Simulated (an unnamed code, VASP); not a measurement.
# One calculation of Sc, two programs

```xyz
2
Lattice="3.2743 0.0000 0.0000 -1.6371 2.8356 0.0000 0.0000 0.0000 5.0851" Properties=species:S:1:pos:R:3 pbc="T T T"
Sc    0.0000    1.8904    3.8138
Sc    1.6371    0.9452    1.2713
```

Alike in both runs: task single point; functional PBEsol; k mesh 14 × 14 × 8; occupations gaussian, width 0.05 eV; no spin polarisation.

```csv
,VASP,unnamed code
version,VASP 6.6.1,unnamed code
potentials or method,"VASP PAW PBE potentials, release 64 (Sc_sv)","scalar-relativistic, plane waves, PAW"
plane-wave cutoff (eV),520,420
valence electrons in the cell,22,22
```

|  | VASP | unnamed code | unnamed code less VASP |
| --- | --- | --- | --- |
| pressure (GPa) | 0.0 | 0.0 | 0.00 |
| traceless stress, the component that is largest in VASP (GPa) | -0.10 | -0.10 | +0.001 |

VASP's potentials were made for PBE, not for PBEsol.
